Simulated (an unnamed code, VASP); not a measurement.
Al5As in VASP and in the unnamed code

```xyz
6
Lattice="4.3170 0.0000 0.0000 -2.1585 3.7386 0.0000 0.0000 0.0000 10.3765" Properties=species:S:1:pos:R:3 pbc="T T T"
Al    0.0000    2.4924    0.0000
Al    0.0000    2.4924    2.5357
Al    0.0000    2.4924    7.8408
Al    2.1585    1.2462    0.0000
Al    0.0000    2.4924    5.1883
As    2.1585    1.2462    5.1883
```

Alike in both runs: task relaxation of cell and atoms; functional PBE; k mesh 12 × 12 × 4; occupations gaussian, width 0.1 eV; no spin polarisation.

|  | VASP | unnamed code |
| --- | --- | --- |
| version | VASP 6.6.1 | unnamed code |
| potentials or method | VASP PAW PBE potentials, release 64 (Al, As) | scalar-relativistic, plane waves, PAW |
| plane-wave cutoff (eV) | 600 | 420 |
| valence electrons in the cell | 20 | 30 |

VASP gave:

| Quantity | Value |
| --- | --- |
| gap on the k mesh at the Fermi level, each at its own relaxed structure (eV) | none |
| relaxed volume (Å³/atom) | 27.87 |
| relaxed length of the cell vector where the two differ most in proportion (Å) | 10.367 |

Task: Which values does the unnamed code return?

Result: gap on the k mesh at the Fermi level, each at its own relaxed structure (eV): none; relaxed volume (Å³/atom): 27.89; relaxed length of the cell vector where the two differ most in proportion (Å): 10.377.

A gap of «none» marks a metal or a gap that the smearing closes. VASP's potentials hold 20 valence electrons a cell and the unnamed code's 30, so a difference there can come from the potentials and not from the codes.

Run times:

- unnamed code: 73 s of wall time on 1 thread of an Arm Neoverse V1, started by `dft run input.yaml --threads 1 --pin off --max-ram 2560MiB --backend cpu --events-out ev --progress --plain --runs-dir out`.

Each time is that of a single run on a host shared with other jobs, which can slow it. The unnamed code's time covers its whole relaxation, of 3 steps. The unnamed code was a development build.
